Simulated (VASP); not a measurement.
# HfN (Fm-3m) in VASP: notebook

The runs below take HfN through relaxation of cell and atoms, single point, with RPBE.

Everything below comes from runs of VASP 6.6.1. Logs are shortened: lines on timing, memory, paths and dates and some standing lists are left out, and cuts for length are marked.

### 1 The cell of the first run

The structure is cubic, space group Fm-3m (No. 225). The conventional cell has a = 4.577 Å, b = 4.577 Å, c = 4.577 Å, α = 90.00°, β = 90.00°, γ = 90.00°. Hf (site symmetry m-3m) has 6 N at 2.29 Å within 3.0 Å. Within 3.0 Å of N (site symmetry m-3m) lie 6 Hf at 2.29 Å.

### 2 Relaxation of cell and atoms, RPBE

INCAR reads:

```
  PREC = Accurate
  ENCUT = 600
  EDIFF = 1E-7
  ISMEAR = 0
  SIGMA = 0.1
  LREAL = False
  LASPH = True
  NELM = 120
  ALGO = Normal
  ISIF = 3
  LWAVE = False
  LCHARG = False
  GGA = RP
  IBRION = 2
  NSW = 100
  EDIFFG = -0.002
  GGA_COMPAT = False
  NELMIN = 4
```

KPOINTS reads:

```
Automatic mesh
0
Gamma
  14 14 14
```

POSCAR reads:

```
HfN
1.0
    0.0000000000      2.2885682165      2.2885682165
    2.2885682165      0.0000000000      2.2885682165
    2.2885682165      2.2885682165      0.0000000000
Hf N
1 1
Direct
    0.0000000000      0.0000000000      0.0000000000
    0.5000000000      0.5000000000      0.5000000000
```

Potentials or basis: VASP PAW PBE potentials, release 64 (Hf_pv, N).

Run with:

```console
cat potpaw_PBE.64/Hf_pv/POTCAR potpaw_PBE.64/N/POTCAR > POTCAR
mpirun -np 1 vasp_std > vasp.out
```

OUTCAR:

```text
PREC = Accurate
   ENCUT = 600
   EDIFF = 1E-7
   ISMEAR = 0
   LREAL = False
   LASPH = True
   NELM = 120
   ISIF = 3
   GGA = RP
   IBRION = 2
   NSW = 100
   EDIFFG = -0.002
   NELMIN = 4

 ion  position               nearest neighbor table
   1  0.000  0.000  0.000-   2 2.29   2 2.29   2 2.29   2 2.29   2 2.29   2 2.29
   2  0.500  0.500  0.500-   1 2.29   1 2.29   1 2.29   1 2.29   1 2.29   1 2.29

  LATTYP: Found a face centered cubic cell.
 ALAT       =     4.5771364330

  Lattice vectors:

 A1 = (   0.0000000000,   2.2885682165,   2.2885682165)
 A2 = (   2.2885682165,   0.0000000000,   2.2885682165)
 A3 = (   2.2885682165,   2.2885682165,   0.0000000000)

Analysis of symmetry for initial positions (statically):
=====================================================================
 Subroutine PRICEL returns:
 Original cell was already a primitive cell.

 Routine SETGRP: Setting up the symmetry group for a
 face centered cubic supercell.

 Subroutine GETGRP returns: Found 48 space group operations
 (whereof 48 operations were pure point group operations)
 out of a pool of 48 trial point group operations.

The static configuration has the point symmetry O_h .

Analysis of symmetry for dynamics (positions and initial velocities):
=====================================================================
 Subroutine PRICEL returns:
 Original cell was already a primitive cell.

 Routine SETGRP: Setting up the symmetry group for a
 face centered cubic supercell.

 Subroutine GETGRP returns: Found 48 space group operations
 (whereof 48 operations were pure point group operations)
 out of a pool of 48 trial point group operations.

The dynamic configuration has the point symmetry O_h .

 Subroutine INISYM returns: Found 48 space group operations
 (whereof 48 operations are pure point group operations),
 and found     1 'primitive' translations

----------------------------------------------------------------------------------------

                                     Primitive cell

  volume of cell :      23.9730

  direct lattice vectors                    reciprocal lattice vectors
     0.000000000  2.288568216  2.288568216    -0.218477211  0.218477211  0.218477211
     2.288568216  0.000000000  2.288568216     0.218477211 -0.218477211  0.218477211
     2.288568216  2.288568216  0.000000000     0.218477211  0.218477211 -0.218477211

  length of vectors
     3.236524210  3.236524210  3.236524210     0.378413629  0.378413629  0.378413629

  position of ions in fractional coordinates (direct lattice)
     0.000000000  0.000000000  0.000000000
     0.500000000  0.500000000  0.500000000

  ion indices of the primitive-cell ions
   primitive index   ion index
                 1           1
                 2           2

----------------------------------------------------------------------------------------

 KPOINTS: Automatic mesh

Automatic generation of k-mesh.
 Grid dimensions read from file:
 generate k-points for:   14   14   14

 Generating k-lattice:

  Cartesian coordinates                     Fractional coordinates (reciprocal lattice)
    -0.015605515  0.015605515  0.015605515     0.071428571  0.000000000  0.000000000
     0.015605515 -0.015605515  0.015605515     0.000000000  0.071428571  0.000000000
     0.015605515  0.015605515 -0.015605515     0.000000000  0.000000000  0.071428571

  Length of vectors
     0.027029545  0.027029545  0.027029545

  Shift w.r.t. Gamma in fractional coordinates (k-lattice)
     0.000000000  0.000000000  0.000000000

 Subroutine IBZKPT returns following result:
 ===========================================

 Found    104 irreducible k-points:

 Following reciprocal coordinates:
            Coordinates               Weight
  0.000000  0.000000  0.000000      1.000000
  0.071429  0.000000  0.000000      8.000000
  0.142857  0.000000  0.000000      8.000000
  0.214286  0.000000  0.000000      8.000000
  0.285714  0.000000  0.000000      8.000000
  0.357143  0.000000  0.000000      8.000000
[... 16 lines left out ...]
  0.214286  0.142857  0.000000     24.000000
  0.285714  0.142857  0.000000     24.000000
 [... further k-points ...]
   k-points           NKPTS =    104   k-points in BZ     NKDIM =    104   number of bands    NBANDS=     11
   number of dos      NEDOS =    301   number of ions     NIONS =      2
   total plane-waves  NPLWV =  21952
   dimension x,y,z NGX =    28 NGY =   28 NGZ =   28
   dimension x,y,z NGXF=    56 NGYF=   56 NGZF=   56
   ions per type =               1   1
   NGX,Y,Z   is equivalent  to a cutoff of  14.38, 14.38, 14.38 a.u.
   NGXF,Y,Z  is equivalent  to a cutoff of  28.76, 28.76, 28.76 a.u.
 SYSTEM =  unknown system
   PREC   = accura    normal or accurate (medium, high low for compatibility)
   ISTART =      0    job   : 0-new  1-cont  2-samecut
   ICHARG =      2    charge: 1-file 2-atom 10-const
   ISPIN  =      1    spin polarized calculation?
[... 54 lines left out ...]

  energy without entropy =      -20.76747329  energy(sigma->0) =      -20.76978047

------------------------ aborting loop because EDIFF is reached ----------------------------------------

  FORCE on cell =-STRESS in cart. coord.  units (eV):
  Direction    XX          YY          ZZ          XY          YZ          ZX
  --------------------------------------------------------------------------------------
  -------------------------------------------------------------------------------------
  Total       -0.4228034     -0.4228034     -0.4228034      0.0000000      0.0000000      0.0000000
  in kB      -28.2570937    -28.2570937    -28.2570937      0.0000000      0.0000000      0.0000000
  external PRESSURE =     -28.2570937 kB  Pullay stress =       0.0000000 kB

 VOLUME and BASIS-vectors are now :
 -----------------------------------------------------------------------------
  energy-cutoff  :      600.00
  volume of cell :       23.97
      direct lattice vectors                 reciprocal lattice vectors
     0.000000000  2.288568216  2.288568216    -0.218477211  0.218477211  0.218477211
     2.288568216  0.000000000  2.288568216     0.218477211 -0.218477211  0.218477211
     2.288568216  2.288568216  0.000000000     0.218477211  0.218477211 -0.218477211
[... 37 lines left out ...]
 POSITION                                       TOTAL-FORCE (eV/Angst)
 -----------------------------------------------------------------------------------
      2.26523      4.53046      2.26523        -0.000000     -0.000000      0.000000
      2.26523      2.26523      2.26523         0.000000      0.000000     -0.000000
 -----------------------------------------------------------------------------------
    total drift:                                0.000000      0.000000      0.000000

  FREE ENERGIE OF THE ION-ELECTRON SYSTEM (eV)
  ---------------------------------------------------
  free  energy   TOTEN  =       -20.7672446805 eV

  energy  without entropy=      -20.7628061637  energy(sigma->0) =      -20.76502542

--------------------------------------- Ionic step        3  -------------------------------------------

 number of electron      14.9999999 magnetization

 Free energy of the ion-electron system (eV)
  ---------------------------------------------------
  ext. energy  EPLUGINS =         0.00000000
  ---------------------------------------------------
  free energy    TOTEN  =       -20.77450462 eV

  energy without entropy =      -20.76995623  energy(sigma->0) =      -20.77223043

 E-fermi :   8.2678     XC(G=0): -12.5106

 val. band max:        8.2452358044   @ k =   0.5000   0.2143   0.0000
 cond. band min:       8.2816021273   @ k =   0.1429   0.0000   0.0000
 fundamental gap:      0.0363663229
 Fermi energy:         8.2677824401

 k-point     1 :       0.0000    0.0000    0.0000
  band No.  band energies     occupation
      1     -23.0478      2.00000
      2     -23.0478      2.00000
      3     -23.0478      2.00000
      4      -9.1610      2.00000
      5       5.2512      2.00000
      6       5.2512      2.00000
      7       5.2512      2.00000
      8       7.9508      1.99999
      9       7.9508      1.99999
     10       7.9508      1.99999
     11       9.7759      0.00000

 k-point     2 :       0.0714    0.0000    0.0000
  band No.  band energies     occupation
      1     -23.0941      2.00000
      2     -23.0517      2.00000
      3     -23.0517      2.00000
      4      -9.0512      2.00000
      5       4.7405      2.00000
      6       4.9656      2.00000
      7       4.9656      2.00000
      8       8.0770      1.99301
      9       8.1180      1.96586
     10       8.1180      1.96586
     11      10.1622      0.00000
[... 295 lines left out ...]
 k-point    24 :       0.2857    0.1429    0.0000
  band No.  band energies     occupation
      1     -23.4782      2.00000
      2     -23.1478      2.00000
      3     -23.1343      2.00000
      4      -7.9813      2.00000
      5       1.6149      2.00000
      6       3.5366      2.00000
      7       3.9057      2.00000
      8       7.2568      2.00000
      9      10.5806      0.00000
     10      10.7126      0.00000
     11      11.8749      0.00000

 [... further k-points ...]
[... 5 lines left out ...]
  --------------------------------------------------------------------------------------
  -------------------------------------------------------------------------------------
  Total       -0.0004498     -0.0004498     -0.0004498     -0.0000000     -0.0000000      0.0000000
  in kB       -0.0304024     -0.0304024     -0.0304024     -0.0000000     -0.0000000      0.0000000
  external PRESSURE =      -0.0304024 kB  Pullay stress =       0.0000000 kB

 VOLUME and BASIS-vectors are now :
 -----------------------------------------------------------------------------
  energy-cutoff  :      600.00
  volume of cell :       23.70
      direct lattice vectors                 reciprocal lattice vectors
     0.000000000  2.279967502  2.279967502    -0.219301371  0.219301371  0.219301371
     2.279967502  0.000000000  2.279967502     0.219301371 -0.219301371  0.219301371
     2.279967502  2.279967502 -0.000000000     0.219301371  0.219301371 -0.219301371

 POSITION                                       TOTAL-FORCE (eV/Angst)
 -----------------------------------------------------------------------------------
      0.00000      0.00000      0.00000         0.000000     -0.000000      0.000000
      2.27997      2.27997      2.27997        -0.000000      0.000000     -0.000000
 -----------------------------------------------------------------------------------
    total drift:                                0.000000      0.000000      0.000000

  FREE ENERGIE OF THE ION-ELECTRON SYSTEM (eV)
  ---------------------------------------------------
  free  energy   TOTEN  =       -20.7745046202 eV

  energy  without entropy=      -20.7699562337  energy(sigma->0) =      -20.77223043

 reached required accuracy - stopping structural energy minimisation
```

Wall time 2.2 min (1 thread of Intel Xeon 8481C, shared host); peak memory 0.19 GiB.

Results:

- Free energy: -20.7745 eV
- Relaxed volume: 11.85 Å³/atom
- Relaxed cell: a = 3.224 Å, b = 3.224 Å, c = 3.224 Å, α = 60.00°, β = 60.00°, γ = 60.00°
- Space group after relaxing (to 0.1 Å): Fm-3m (No. 225)
- Energy gained by relaxing: 1.2 meV/atom
- Ionic steps: 3
- Pressure after relaxing: 0.0 GPa
- Band gap on the k mesh: zero (an odd number of electrons rules out a gap without spin polarisation)

Step by step:
```tsv
step	energy change (eV)	largest force (eV/Å)	pressure (GPa)	volume (Å³)
1	0.0000	0.0000	-2.83	23.97
2	0.0048	0.0000	5.21	23.25
3	-0.0024	0.0000	0.00	23.70
```

Final structure:
```
Hf N
1.0
     0.00000    2.27997    2.27997
     2.27997    0.00000    2.27997
     2.27997    2.27997    0.00000
Hf N
1 1
Direct
  0.00000 0.00000 0.00000
  0.50000 0.50000 0.50000
```

Caveat: the PAW data sets were made with another functional, which shifts forces and pressure a little; spin-orbit coupling is left out, which moves the levels of the heavy elements; an odd number of electrons without spin polarisation forces a metal; a magnetic or distorted state may lie lower.

### 3 Single point, RPBE

INCAR reads:

```
SYSTEM = HfN
ALGO = Normal
EDIFF = 1E-6
ENCUT = 600
GGA = RP
GGA_COMPAT = .FALSE.
ISIF = 2
ISMEAR = 0
LASPH = .TRUE.
LCHARG = .TRUE.
LELF = .TRUE.
LREAL = .FALSE.
LVHAR = .TRUE.
LWAVE = .FALSE.
NBANDS = 14
NELM = 120
PREC = Accurate
SIGMA = 0.1
```

KPOINTS reads:

```
k-points
0
G
  14 14 14
  0 0 0
```

POSCAR reads:

```
HfN
1.0
    0.0000000000      2.2873733834      2.2873733834
    2.2873733834      0.0000000000      2.2873733834
    2.2873733834      2.2873733834      0.0000000000
Hf N
1 1
Direct
    0.0000000000      0.0000000000      0.0000000000
    0.5000000000      0.5000000000      0.5000000000
```

Potentials or basis: VASP PAW PBE potentials, release 64 (Hf_pv, N).

Run with:

```console
cat potpaw_PBE.64/Hf_pv/POTCAR potpaw_PBE.64/N/POTCAR > POTCAR
mpirun -np 1 vasp_std > vasp.out
```

Run time: 64 s. Hardware: 1 thread of AMD EPYC (Zen 3), shared host; peak memory 0.16 GiB.

It converged, with:

| Property | Result |
| --- | --- |
| Free energy | -20.7726 eV |
| Pressure | -2.4 GPa |
| Band gap on the k mesh | zero (an odd number of electrons rules out a gap without spin polarisation) |

Levels at points of the mesh, in eV from the Fermi level:
```tsv
k point	band 6	band 7	band 8	band 9	band 10	band 11
(0.00, 0.00, 0.00)	-3.00	-3.00	-0.31	-0.31	-0.31	1.42
(0.50, 0.00, 0.00)	-6.01	-6.01	3.12	3.53	3.53	4.20
(0.50, 0.50, 0.00)	-3.69	-3.69	-3.64	3.91	5.15	5.25
```

Caveat: the PAW data sets were made with another functional, which shifts forces and pressure a little; spin-orbit coupling is left out, which moves the levels of the heavy elements; an odd number of electrons without spin polarisation forces a metal; a magnetic or distorted state may lie lower.

### 4 Single point, RPBE

INCAR reads:

```
PREC = Accurate ; ENCUT = 600
EDIFF = 1E-6 ; ISMEAR = 0
SIGMA = 0.1 ; LREAL = False
LASPH = True ; NELM = 120
ALGO = Normal ; ISIF = 2
LWAVE = False ; LCHARG = False
GGA = RP ; NBANDS = 14
GGA_COMPAT = False
```

KPOINTS reads:

```
Automatic mesh
0
Gamma
  8 8 8
```

POSCAR reads:

```
HfN
1.0
    0.0000000000      2.2885682165      2.2885682165
    2.2885682165      0.0000000000      2.2885682165
    2.2885682165      2.2885682165      0.0000000000
Hf N
1 1
Direct
    0.0000000000      0.0000000000      0.0000000000
    0.5000000000      0.5000000000      0.5000000000
```

Run with:

```console
cat potpaw_PBE.64/Hf_pv/POTCAR potpaw_PBE.64/N/POTCAR > POTCAR
mpirun -np 1 vasp_std > vasp.out
```

Wall time 15 s (1 thread of AMD EPYC (Zen 3), shared host); peak memory 0.13 GiB.

Results (log left out):

```yaml
Free_energy: -20.7617 eV
Pressure: -2.7 GPa
Band_gap_on_the_k_mesh: zero (an odd number of electrons rules out a gap without spin polarisation)
```

Levels at points of the mesh, in eV from the Fermi level:
```tsv
k point	band 4	band 5	band 6	band 7	band 8	band 9	band 10	band 11	band 12	band 13
(0.00, 0.00, 0.00)	-17.35	-2.99	-2.99	-2.99	-0.31	-0.31	-0.31	1.41	1.89	1.89
(0.50, 0.00, 0.00)	-14.87	-8.66	-5.99	-5.99	3.12	3.53	3.53	4.19	8.39	8.39
(0.50, 0.50, 0.00)	-16.28	-5.43	-3.68	-3.68	-3.63	3.90	5.14	5.23	5.23	7.55
```

Caveat: the PAW data sets were made with another functional, which shifts forces and pressure a little; spin-orbit coupling is left out, which moves the levels of the heavy elements; an odd number of electrons without spin polarisation forces a metal; a magnetic or distorted state may lie lower.

### 5 Single point, RPBE

INCAR reads:

```
SYSTEM = HfN
PREC = Accurate ; ENCUT = 600
EDIFF = 1E-6 ; ISMEAR = -1
SIGMA = 0.15 ; LREAL = .False.
LASPH = .True. ; NELM = 120
ALGO = Normal ; ISIF = 2
LWAVE = .False. ; LCHARG = .True.
GGA = RP ; LELF = .True.
LVHAR = .True. ; NBANDS = 14
GGA_COMPAT = .False.
```

KPOINTS reads:

```
regular mesh
0
Gamma
  16 16 16
  0 0 0
```

POSCAR reads:

```
HfN
1.0
    0.0000000000      2.2877773713      2.2877773713
    2.2877773713      0.0000000000      2.2877773713
    2.2877773713      2.2877773713      0.0000000000
Hf N
1 1
Direct
    0.0000000000      0.0000000000      0.0000000000
    0.5000000000      0.5000000000      0.5000000000
```

Run with:

```console
cat potpaw_PBE.64/Hf_pv/POTCAR potpaw_PBE.64/N/POTCAR > POTCAR
mpirun -np 1 vasp_std > vasp.out
```

Run time: 60 s. Hardware: 1 thread of Intel Xeon 8481C, shared host; peak memory 0.2 GiB.

Results (log left out):

```
Free energy            : -20.7975 eV
Pressure               : -2.4 GPa
Band gap on the k mesh : zero (an odd number of electrons rules out a gap without spin polarisation)
```

Levels at points of the mesh, in eV from the Fermi level:
| k point | band 5 | band 6 | band 7 | band 8 | band 9 | band 10 | band 11 | band 12 |
| --- | --- | --- | --- | --- | --- | --- | --- | --- |
| (0.00, 0.00, 0.00) | -3.01 | -3.01 | -3.01 | -0.32 | -0.32 | -0.32 | 1.41 | 1.88 |
| (0.50, 0.00, 0.00) | -8.68 | -6.01 | -6.01 | 3.11 | 3.52 | 3.52 | 4.19 | 8.39 |
| (0.50, 0.50, 0.00) | -5.45 | -3.70 | -3.70 | -3.64 | 3.90 | 5.14 | 5.24 | 5.24 |

Caveat: the PAW data sets were made with another functional, which shifts forces and pressure a little; spin-orbit coupling is left out, which moves the levels of the heavy elements; an odd number of electrons without spin polarisation forces a metal; a magnetic or distorted state may lie lower.

### 6 Summary

```tsv
task	cell	k mesh	smearing	gap on the mesh (eV)	pressure (GPa)
relaxation of cell and atoms	relaxed from a = 3.237 Å, angles 60.0°, 2 atoms	14 × 14 × 14	gaussian 0.1 eV	none	0.0
single point	a = 3.235 Å, angles 60.0°, 2 atoms	14 × 14 × 14	gaussian 0.1 eV	none	-2.4
single point	a = 3.237 Å, angles 60.0°, 2 atoms	8 × 8 × 8	gaussian 0.1 eV	none	-2.7
single point	a = 3.235 Å, angles 60.0°, 2 atoms	16 × 16 × 16	fermi-dirac 0.15 eV	none	-2.4
```

Alike in all rows: level RPBE; potentials or basis VASP PAW PBE potentials, release 64 (Hf_pv, N); no spin polarisation; cutoff (eV) 600.

Caveats: the PAW data sets were made with another functional, which shifts forces and pressure a little; spin-orbit coupling is left out, which moves the levels of the heavy elements; an odd number of electrons without spin polarisation forces a metal; a magnetic or distorted state may lie lower.

Absolute energies hang on the potentials; compare differences alone.

The gap in the log of VASP goes by the Fermi energy; the results here count the filled bands.